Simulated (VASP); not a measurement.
# AgCl (rocksalt type) (Fm-3m) in VASP: electric field gradients with PBE

Aim: the electric field gradients of AgCl (rocksalt type) with PBE.

Everything below comes from runs of VASP 6.6.1. Logs are shortened: lines on timing, memory, paths and dates and some standing lists are left out, and cuts for length are marked.

### Step 1. The cell of the first run

The structure is cubic, space group Fm-3m (No. 225). The conventional cell has a = 5.610 Å, b = 5.610 Å, c = 5.610 Å, α = 90.00°, β = 90.00°, γ = 90.00°. Ag (site symmetry m-3m) has 6 Cl at 2.81 Å within 3.7 Å. Cl (site symmetry m-3m) has 6 Ag at 2.81 Å within 3.7 Å.

### Step 2. Electric field gradients, PBE, non-collinear spin, zero start, spin-orbit coupling

INCAR

```
PREC = Accurate ; ENCUT = 520
EDIFF = 1E-8 ; ISMEAR = -1
SIGMA = 0.08 ; LREAL = F
LASPH = T ; NELM = 150
ALGO = Normal ; ISIF = 2
LWAVE = F ; LCHARG = F
MAGMOM = 0 0 0 0 0 0 ; LORBIT = 11
LSORBIT = T ; GGA_COMPAT = F
LORBMOM = T ; LMAXMIX = 4
GGA = PE ; LEFG = T
NBANDS = 30
```

KPOINTS

```
Automatic mesh
0
Gamma
  12 12 12
```

POSCAR

```
AgCl
1.0
    0.0000000000      2.8052039935      2.8052039935
    2.8052039935      0.0000000000      2.8052039935
    2.8052039935      2.8052039935      0.0000000000
Ag Cl
1 1
Direct
    0.0000000000      0.0000000000      0.0000000000
    0.5000000000      0.5000000000      0.5000000000
```

Potentials or basis: VASP PAW PBE potentials, release 64 (Ag, Cl).

Started as:

```sh
> cat potpaw_PBE.64/Ag/POTCAR potpaw_PBE.64/Cl/POTCAR > POTCAR
> mpirun -np 1 vasp_ncl > vasp.out
```

OUTCAR:

```text
PREC = Accurate
   ENCUT = 520
   EDIFF = 1E-8
   ISMEAR = -1
   LREAL = F
   LASPH = T
   NELM = 150
   ISIF = 2
   LORBIT = 11
   LSORBIT = T
   GGA = PE

 ion  position               nearest neighbor table
   1  0.000  0.000  0.000-   2 2.81   2 2.81   2 2.81   2 2.81   2 2.81   2 2.81
   2  0.500  0.500  0.500-   1 2.81   1 2.81   1 2.81   1 2.81   1 2.81   1 2.81

  LATTYP: Found a face centered cubic cell.
 ALAT       =     5.6104079870

  Lattice vectors:

 A1 = (   0.0000000000,   2.8052039935,   2.8052039935)
 A2 = (   2.8052039935,   0.0000000000,   2.8052039935)
 A3 = (   2.8052039935,   2.8052039935,   0.0000000000)

Analysis of symmetry for initial positions (statically):
=====================================================================
 Subroutine PRICEL returns:
 Original cell was already a primitive cell.

 Routine SETGRP: Setting up the symmetry group for a
 face centered cubic supercell.

 Subroutine GETGRP returns: Found 48 space group operations
 (whereof 48 operations were pure point group operations)
 out of a pool of 48 trial point group operations.

The static configuration has the point symmetry O_h .

Analysis of symmetry for dynamics (positions and initial velocities):
=====================================================================
 Subroutine PRICEL returns:
 Original cell was already a primitive cell.

 Routine SETGRP: Setting up the symmetry group for a
 face centered cubic supercell.

 Subroutine GETGRP returns: Found 48 space group operations
 (whereof 48 operations were pure point group operations)
 out of a pool of 48 trial point group operations.

The dynamic configuration has the point symmetry O_h .

Analysis of structural, dynamic, and magnetic symmetry:
=====================================================================
 Subroutine PRICEL returns:
 Original cell was already a primitive cell.

 Routine SETGRP: Setting up the symmetry group for a
 face centered cubic supercell.

 Subroutine GETGRP returns: Found 48 space group operations
 (whereof 48 operations were pure point group operations)
 out of a pool of 48 trial point group operations.

The overall configuration has the point symmetry O_h .

 Subroutine INISYM returns: Found 48 space group operations
 (whereof 48 operations are pure point group operations),
[... 996 lines left out ...]

           NMR quadrupolar parameters

 Cq : quadrupolar parameter    Cq=e*Q*V_zz/h
 eta: asymmetry parameters     (V_yy - V_xx)/ V_zz
 Q  : nuclear electric quadrupole moment in mb (millibarn)
----------------------------------------------------------------------
 ion       Cq(MHz)       eta       Q (mb)
----------------------------------------------------------------------
   1       0.000       0.000       1.000
   2      -0.000       0.000       1.000
----------------------------------------------------------------------

 orbital moment (x)

 # of ion     p       d       tot
 ----------------------------------------
  1         0.000  -0.000  -0.000
  2         0.000   0.000   0.000
 ----------------------------------------
            0.000  -0.000  -0.000

 orbital moment (y)

 # of ion     p       d       tot
 ----------------------------------------
  1         0.000   0.000   0.000
  2         0.000   0.000   0.000
 ----------------------------------------
            0.000   0.000   0.000

 orbital moment (z)

 # of ion     p       d       tot
 ----------------------------------------
  1         0.000   0.000   0.000
  2         0.000   0.000   0.000
 ----------------------------------------
            0.000   0.000   0.000

 Spin-Orbit-Coupling matrix elements

 Ion:    1  E_soc:     -0.0370704
 l=   1
     0.0000000    -0.0007683    -0.0007683
    -0.0007683     0.0000000    -0.0007683
    -0.0007683    -0.0007683     0.0000000
 l=   2
     0.0000000    -0.0011009     0.0000000    -0.0011009    -0.0043092
    -0.0011009     0.0000000    -0.0032319    -0.0011009    -0.0010773
     0.0000000    -0.0032319     0.0000000    -0.0032319     0.0000000
    -0.0011009    -0.0011009    -0.0032319     0.0000000    -0.0010773
    -0.0043092    -0.0010773     0.0000000    -0.0010773     0.0000000
 l=   3
     0.0000000     0.0000000     0.0000000     0.0000000     0.0000000     0.0000000     0.0000000
     0.0000000     0.0000000     0.0000000     0.0000000     0.0000000     0.0000000     0.0000000
     0.0000000     0.0000000     0.0000000     0.0000000     0.0000000     0.0000000     0.0000000
     0.0000000     0.0000000     0.0000000     0.0000000     0.0000000     0.0000000     0.0000000
     0.0000000     0.0000000     0.0000000     0.0000000     0.0000000     0.0000000     0.0000000
     0.0000000     0.0000000     0.0000000     0.0000000     0.0000000     0.0000000     0.0000000
     0.0000000     0.0000000     0.0000000     0.0000000     0.0000000     0.0000000     0.0000000

 Ion:    2  E_soc:     -0.0034561
 l=   1
     0.0000000    -0.0005760    -0.0005760
    -0.0005760     0.0000000    -0.0005760
    -0.0005760    -0.0005760     0.0000000
 l=   2
     0.0000000     0.0000000     0.0000000     0.0000000     0.0000000
     0.0000000     0.0000000     0.0000000     0.0000000     0.0000000
     0.0000000     0.0000000     0.0000000     0.0000000     0.0000000
     0.0000000     0.0000000     0.0000000     0.0000000     0.0000000
     0.0000000     0.0000000     0.0000000     0.0000000     0.0000000
 l=   3
     0.0000000     0.0000000     0.0000000     0.0000000     0.0000000     0.0000000     0.0000000
     0.0000000     0.0000000     0.0000000     0.0000000     0.0000000     0.0000000     0.0000000
     0.0000000     0.0000000     0.0000000     0.0000000     0.0000000     0.0000000     0.0000000
     0.0000000     0.0000000     0.0000000     0.0000000     0.0000000     0.0000000     0.0000000
     0.0000000     0.0000000     0.0000000     0.0000000     0.0000000     0.0000000     0.0000000
     0.0000000     0.0000000     0.0000000     0.0000000     0.0000000     0.0000000     0.0000000
     0.0000000     0.0000000     0.0000000     0.0000000     0.0000000     0.0000000     0.0000000

 total charge

# of ion       s       p       d       tot
------------------------------------------
    1        0.190   0.128   9.372   9.690
    2        1.603   3.470   0.000   5.072
--------------------------------------------------
tot          1.792   3.598   9.372  14.762

 magnetization (x)

# of ion       s       p       d       tot
------------------------------------------
    1        0.000   0.000  -0.000  -0.000
    2        0.000  -0.000   0.000  -0.000
--------------------------------------------------
tot          0.000  -0.000  -0.000  -0.000

 magnetization (y)

# of ion       s       p       d       tot
------------------------------------------
    1        0.000   0.000  -0.000  -0.000
    2        0.000   0.000   0.000   0.000
--------------------------------------------------
tot          0.000   0.000  -0.000  -0.000

 magnetization (z)

# of ion       s       p       d       tot
------------------------------------------
    1        0.000   0.000   0.000   0.000
    2        0.000  -0.000   0.000  -0.000
--------------------------------------------------
tot          0.000  -0.000   0.000  -0.000
```

It took 4.6 min on 1 thread of Intel Xeon Platinum 8259CL at 2.50GHz (Skylake/Cascade Lake), shared host; peak memory 0.36 GiB.

What came out:

| Property | Result |
| --- | --- |
| Free energy | -5.4215 eV |
| Pressure | -0.1 GPa |
| Net moment | 0.00 μB per cell |
| Largest electric field gradient by atom | under 0.05 V/Å² on every atom |
| Valence electrons inside the program's atomic spheres | Ag 9.69; Cl 5.07 |

Moments on the atoms (μB; x, y, z):
```
Ag  0.00 0.00 0.00
Cl  0.00 0.00 0.00
```
